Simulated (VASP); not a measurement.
# PbS (Immm) in VASP: single point with HSE06

Aim: the single point of PbS with HSE06.

All numbers are computed with VASP 6.6.1; they aren't measurements. Logs are shortened: lines on timing, memory, paths and dates and some standing lists are left out, and cuts for length are marked.

### 1 The cell of the first run

It takes space group Immm (No. 71, orthorhombic). Conventional cell: a = 4.130 Å, b = 4.319 Å, c = 5.974 Å, α = 90.00°, β = 90.00°, γ = 90.00°. Pb (site symmetry mmm) has 6 S at 2.99 Å within 3.9 Å. Within 3.9 Å of S (site symmetry mmm) lie 6 Pb at 2.99 Å.

### 2 Single point, HSE06 (shear xy strain +4.5%)

Contents of POSCAR:

```
PbS
1.0
    0.0667646504      2.9872326819      2.9872326819
    2.9872326819      0.0667646504      2.9872326819
    3.0539973324      3.0539973324      0.0000000001
Pb S
1 1
Direct
    0.0000000000      0.0000000000      0.0000000000
    0.5000000000      0.5000000000      0.5000000000
```

Contents of INCAR.step1:

```
PREC = Accurate
ENCUT = 520
EDIFF = 1E-5
ISMEAR = 0
SIGMA = 0.01
LREAL = F
LASPH = T
NELM = 100
ALGO = Normal
ISIF = 2
LWAVE = T
LCHARG = F
NBANDS = 17
GGA = PE
KPAR = 2
```

Contents of INCAR.step2:

```
PREC = Accurate
ENCUT = 520
EDIFF = 1E-6
ISMEAR = 0
SIGMA = 0.01
LREAL = F
LASPH = T
NELM = 100
ALGO = Normal
ISIF = 2
LWAVE = F
LCHARG = F
GGA = PE
LHFCALC = T
HFSCREEN = 0.2079
PRECFOCK = Normal
NBANDS = 17
ISTART = 1
KPAR = 2
```

Contents of KPOINTS:

```
Automatic mesh
0
Gamma
  6 6 6
```

Potentials or basis: VASP PAW PBE potentials, release 64 (Pb_d, S).

Launch:

```
$ cat potpaw_PBE.64/Pb_d/POTCAR potpaw_PBE.64/S/POTCAR > POTCAR
$ cp INCAR.step1 INCAR
$ mpirun -np 2 vasp_std > vasp.out
$ cp INCAR.step2 INCAR
$ mpirun -np 2 vasp_std > vasp.out
```

OUTCAR:

```text
PREC = Accurate
   ENCUT = 520
   EDIFF = 1E-6
   ISMEAR = 0
   LREAL = F
   LASPH = T
   NELM = 100
   ISIF = 2
   GGA = PE
   LHFCALC = T
   HFSCREEN = 0.2079
   PRECFOCK = Normal
   ISTART = 1

 ion  position               nearest neighbor table
   1  0.000  0.000  0.000-   2 2.99   2 2.99   2 2.99   2 2.99   2 2.99   2 2.99
   2  0.500  0.500  0.500-   1 2.99   1 2.99   1 2.99   1 2.99   1 2.99   1 2.99

  LATTYP: Found a body centered orthorhombic cell.
 ALAT       =     4.1301654986
 B/A-ratio  =     1.0457218841
 C/A-ratio  =     1.4465438166

  Lattice vectors:

 A1 = (   2.9872326820,   0.0667646505,  -2.9872326818)
 A2 = (  -2.9872326819,  -0.0667646504,  -2.9872326819)
 A3 = (   0.0667646504,   2.9872326819,   2.9872326819)

Analysis of symmetry for initial positions (statically):
=====================================================================
 Subroutine PRICEL returns:
 Original cell was already a primitive cell.

 Routine SETGRP: Setting up the symmetry group for a
 body centered orthorhombic supercell.

 Subroutine GETGRP returns: Found  8 space group operations
 (whereof  8 operations were pure point group operations)
 out of a pool of  8 trial point group operations.

The static configuration has the point symmetry D_2h.

Analysis of symmetry for dynamics (positions and initial velocities):
=====================================================================
 Subroutine PRICEL returns:
 Original cell was already a primitive cell.

 Routine SETGRP: Setting up the symmetry group for a
 body centered orthorhombic supercell.

 Subroutine GETGRP returns: Found  8 space group operations
 (whereof  8 operations were pure point group operations)
 out of a pool of  8 trial point group operations.

The dynamic configuration has the point symmetry D_2h.

 Subroutine INISYM returns: Found  8 space group operations
 (whereof  8 operations are pure point group operations),
 and found     1 'primitive' translations

----------------------------------------------------------------------------------------

                                     Primitive cell

  volume of cell :      53.2869

  direct lattice vectors                    reciprocal lattice vectors
     0.066764650  2.987232682  2.987232682    -0.171205435  0.171205435  0.167378994
     2.987232682  0.066764650  2.987232682     0.171205435 -0.171205435  0.167378994
     3.053997332  3.053997332  0.000000000     0.163719855  0.163719855 -0.167378994

  length of vectors
     4.225112509  4.225112509  4.319004447     0.294343897  0.294343897  0.285699334

  position of ions in fractional coordinates (direct lattice)
     0.000000000  0.000000000  0.000000000
     0.500000000  0.500000000  0.500000000

  ion indices of the primitive-cell ions
   primitive index   ion index
                 1           1
                 2           2

----------------------------------------------------------------------------------------

 KPOINTS: Automatic mesh

Automatic generation of k-mesh.
 Grid dimensions read from file:
 generate k-points for:    6    6    6

 Generating k-lattice:

  Cartesian coordinates                     Fractional coordinates (reciprocal lattice)
    -0.028534239  0.028534239  0.027896499     0.166666667  0.000000000  0.000000000
     0.028534239 -0.028534239  0.027896499     0.000000000  0.166666667  0.000000000
     0.027286642  0.027286642 -0.027896499     0.000000000  0.000000000  0.166666667

  Length of vectors
     0.049057316  0.049057316  0.047616556

  Shift w.r.t. Gamma in fractional coordinates (k-lattice)
     0.000000000  0.000000000  0.000000000

 Subroutine IBZKPT returns following result:
 ===========================================

 Found     46 irreducible k-points:

 Following reciprocal coordinates:
            Coordinates               Weight
  0.000000  0.000000  0.000000      1.000000
  0.166667  0.000000  0.000000      4.000000
  0.333333  0.000000 -0.000000      4.000000
  0.500000  0.000000  0.000000      2.000000
  0.166667  0.166667 -0.000000      2.000000
  0.333333  0.166667  0.000000      4.000000
[... 16 lines left out ...]
 -0.166667  0.333333  0.166667      4.000000
  0.500000  0.500000  0.166667      4.000000
 [... further k-points ...]
   k-points           NKPTS =     46   k-points in BZ     NKDIM =    216   number of bands    NBANDS=     17
   number of dos      NEDOS =    301   number of ions     NIONS =      2
   total plane-waves  NPLWV =  32768
   dimension x,y,z NGX =    32 NGY =   32 NGZ =   32
   dimension x,y,z NGXF=    64 NGYF=   64 NGZF=   64
   ions per type =               1   1
   NGX,Y,Z   is equivalent  to a cutoff of  12.59, 12.59, 12.32 a.u.
   NGXF,Y,Z  is equivalent  to a cutoff of  25.18, 25.18, 24.63 a.u.
 SYSTEM =  unknown system
   PREC   = accura    normal or accurate (medium, high low for compatibility)
   ISTART =      1    job   : 0-new  1-cont  2-samecut
   ICHARG =      0    charge: 1-file 2-atom 10-const
   ISPIN  =      1    spin polarized calculation?
   LNONCOLLINEAR =      F non collinear calculations
   LSORBIT =      F    spin-orbit coupling
   LASPH  =      T    aspherical Exc in radial PAW
   ENCUT  =  520.0 eV  38.22 Ry    6.18 a.u.   7.86  7.86  8.03*2*pi/ulx,y,z
   NELM   =    100;   NELMIN=  2; NELMDL=  0     # of ELM steps
   EDIFF  = 0.1E-05   stopping-criterion for ELM
   LREAL  =      F    real-space projection
   EDIFFG = 0.1E-04   stopping-criterion for IOM
   NSW    =      0    number of steps for IOM
   IBRION =     -1    ionic relax: 0-MD 1-quasi-New 2-CG
   NFREE  =      0    steps in history (QN), initial steepest desc. (CG)
   ISIF   =      2    stress and relaxation
   ISYM   =      3    0-nonsym 1-usesym 2-fastsym
   POTIM  = 0.5000    time-step for ionic-motion
   TEBEG  =    0.0;   TEEND  =   0.0 temperature during run
   PSTRESS=    0.0 pullay stress
   NELECT =      20.0000    total number of electrons
   NUPDOWN=      -1.0000    fix difference up-down
   EMIN   =  10.00;   EMAX   =-10.00  energy-range for DOS
   EFERMI =   0.00;   METHOD = LEGACY
   ISMEAR =     0;   SIGMA  =   0.01  broadening in eV -4-tet -1-fermi 0-gaus
   EFERMI_NEDOS =   21; number of points for ismear=-14 and -15
   IALGO  =     38    algorithm
   IMIX   =      1    mixing-type and parameters
     AMIX     =   0.40;   BMIX     =  1.00
     AMIX_MAG =   1.60;   BMIX_MAG =  1.00
  volume/ion in A,a.u.               =      26.64       179.80
  Fermi-wavevector in a.u.,A,eV,Ry     =   1.180895  2.231569 18.973515  1.394514
  Thomas-Fermi vector in A             =   2.317179
   LORBIT       =      0    0 simple, 1 ext, 2 COOP (PROOUT), +10 PAW based schemes
   GGA     = PE    functional components
   LHFCALC =     T    Hartree Fock is set to
   PRECFOCK=normal    Normal, Fast or Accurate (Low or Medium for compatibility)
   ENCUT4O =  -1.0   cutoff for four orbital integrals eV
   NKREDX  =     1    reduce k-point grid by
   NKREDY  =     1    reduce k-point grid by
   NKREDZ  =     1    reduce k-point grid by
   AEXX    =    0.2500 exact exchange contribution
   HFSCREEN=    0.2079 screening length (either q_TF or 0.3 A-1)
   HFSCREENC=   0.2079 screening length for correlation (either q_TF or 0.3 A-1)
   ENCUTFOCK=  -1.0 apply spherical cutoff to Coloumb kernel
   IVDW    =     0    specifies the selected vdW correction
   LEPSILON=     F    determine dielectric tensor
   LRPA    =     F    only Hartree local field effects (RPA)
 non-spin polarized calculation
 Gauss-broadening in eV      SIGMA  =   0.01
  energy-cutoff  :      520.00
  volume of cell :       53.29
 maximum number of plane-waves:      1454
  NGX = 24; NGY = 24; NGZ = 28

 number of electron      19.9999999 magnetization

 Free energy of the ion-electron system (eV)
  ---------------------------------------------------
  ext. energy  EPLUGINS =         0.00000000
  ---------------------------------------------------
  free energy    TOTEN  =       -10.40038847 eV

  energy without entropy =      -10.40038847  energy(sigma->0) =      -10.40038847

 E-fermi :   5.3726     XC(G=0):  -7.9677

 val. band max:        5.3296987133   @ k =  -0.0000  -0.0000   0.5000
 cond. band min:       5.9766738136   @ k =   0.5000   0.0000   0.0000
 fundamental gap:      0.6469751003
 Fermi energy:         5.3725793923

 k-point     1 :       0.0000    0.0000    0.0000
  band No.  band energies     occupation
      1     -13.3137      2.00000
      2     -13.3042      2.00000
      3     -13.2986      2.00000
      4     -13.2961      2.00000
      5     -13.2862      2.00000
      6      -9.6806      2.00000
[... 9 lines left out ...]
     16      13.0530      0.00000
     17      14.6940      0.00000

 k-point     2 :       0.1667    0.0000    0.0000
  band No.  band energies     occupation
      1     -13.3089      2.00000
      2     -13.3060      2.00000
      3     -13.2984      2.00000
      4     -13.2920      2.00000
      5     -13.2875      2.00000
      6      -9.4320      2.00000
[... 9 lines left out ...]
     16      13.5297      0.00000
     17      16.6423      0.00000

 k-point     3 :       0.3333    0.0000   -0.0000
  band No.  band energies     occupation
      1     -13.3249      2.00000
      2     -13.3168      2.00000
      3     -13.3006      2.00000
      4     -13.2731      2.00000
      5     -13.2660      2.00000
      6      -8.8116      2.00000
[... 9 lines left out ...]
     16      15.1314      0.00000
     17      18.5418      0.00000

 k-point     4 :       0.5000    0.0000    0.0000
  band No.  band energies     occupation
      1     -13.3342      2.00000
      2     -13.3236      2.00000
      3     -13.3021      2.00000
      4     -13.2606      2.00000
      5     -13.2552      2.00000
      6      -8.3901      2.00000
[... 9 lines left out ...]
     16      16.3536      0.00000
     17      17.2437      0.00000
[... 343 lines left out ...]
      1     -13.3851      2.00000
      2     -13.3066      2.00000
      3     -13.2901      2.00000
      4     -13.2807      2.00000
      5     -13.2505      2.00000
      6      -8.0493      2.00000
[... 9 lines left out ...]
     16      17.5122      0.00000
     17      18.0000      0.00000

 k-point    23 :      -0.1667    0.3333    0.1667
  band No.  band energies     occupation
      1     -13.3765      2.00000
      2     -13.3064      2.00000
      3     -13.2991      2.00000
      4     -13.2657      2.00000
      5     -13.2593      2.00000
      6      -8.3331      2.00000
[... 9 lines left out ...]
     16      16.7640      0.00000
     17      17.3514      0.00000

 k-point    24 :       0.5000    0.5000    0.1667
  band No.  band energies     occupation
      1     -13.4204      2.00000
      2     -13.3158      2.00000
      3     -13.2842      2.00000
      4     -13.2569      2.00000
      5     -13.2503      2.00000
      6      -8.1040      2.00000
[... 9 lines left out ...]
     16      17.6649      0.00000
     17      18.0787      0.00000

 [... further k-points ...]

------------------------ aborting loop because EDIFF is reached ----------------------------------------

  FORCE on cell =-STRESS in cart. coord.  units (eV):
  Direction    XX          YY          ZZ          XY          YZ          ZX
  --------------------------------------------------------------------------------------
  -------------------------------------------------------------------------------------
  Total       -0.0925071     -0.0925071     -0.1109373     -0.3277546     -0.0000000     -0.0000000
  in kB       -2.7814124     -2.7814124     -3.3355532     -9.8546039     -0.0000000     -0.0000000
  external PRESSURE =      -2.9661260 kB  Pullay stress =       0.0000000 kB

 VOLUME and BASIS-vectors are now :
 -----------------------------------------------------------------------------
  energy-cutoff  :      520.00
  volume of cell :       53.29
      direct lattice vectors                 reciprocal lattice vectors
     0.066764650  2.987232682  2.987232682    -0.171205435  0.171205435  0.167378994
     2.987232682  0.066764650  2.987232682     0.171205435 -0.171205435  0.167378994
     3.053997332  3.053997332  0.000000000     0.163719855  0.163719855 -0.167378994

 POSITION                                       TOTAL-FORCE (eV/Angst)
 -----------------------------------------------------------------------------------
      0.00000      0.00000      0.00000        -0.000000      0.000000     -0.000000
      3.05400      3.05400      2.98723         0.000000     -0.000000      0.000000
 -----------------------------------------------------------------------------------
    total drift:                                0.000000      0.000000     -0.000000

  FREE ENERGIE OF THE ION-ELECTRON SYSTEM (eV)
  ---------------------------------------------------
  free  energy   TOTEN  =       -10.4003884715 eV

  energy  without entropy=      -10.4003884715  energy(sigma->0) =      -10.40038847
```

It took 68 min on 2 MPI ranks of Intel Xeon Platinum 8488C (Sapphire Rapids), shared host; peak memory 0.33 GiB.

Results:

| Quantity | Value |
| --- | --- |
| Free energy | -10.4004 eV |
| Pressure | -0.3 GPa |
| Band gap on the k mesh | 0.65 eV (least direct gap 0.84 eV) |

Levels at points of the mesh, in eV from the valence-band top:
| k point | band 6 | band 7 | band 8 | band 9 | band 10 | band 11 | band 12 | band 13 | band 14 | band 15 |
| --- | --- | --- | --- | --- | --- | --- | --- | --- | --- | --- |
| (0.00, 0.00, 0.00) | -15.01 | -6.54 | -2.67 | -2.51 | -2.33 | 5.89 | 5.90 | 5.94 | 7.11 | 7.42 |
| (0.50, 0.00, 0.00) | -13.72 | -9.51 | -2.21 | -2.13 | -0.20 | 0.65 | 2.26 | 2.41 | 9.38 | 10.88 |
| (0.50, 0.50, 0.00) | -13.30 | -7.76 | -5.73 | -4.07 | -3.62 | 4.42 | 6.32 | 6.41 | 6.45 | 12.12 |
| (0.00, 0.00, 0.50) | -13.78 | -9.69 | -2.11 | -2.00 | 0.00 | 0.89 | 2.53 | 2.68 | 9.34 | 10.50 |
| (0.50, 0.00, 0.50) | -13.30 | -7.74 | -5.73 | -3.85 | -3.85 | 4.39 | 6.05 | 6.42 | 6.63 | 12.01 |

Caveat: the cell differs from its parent crystal (shear xy strain +4.5%); the PAW data sets were made with another functional, which shifts forces and pressure a little; spin-orbit coupling is left out, which moves the levels of the heavy elements. A k mesh can miss the band edges.
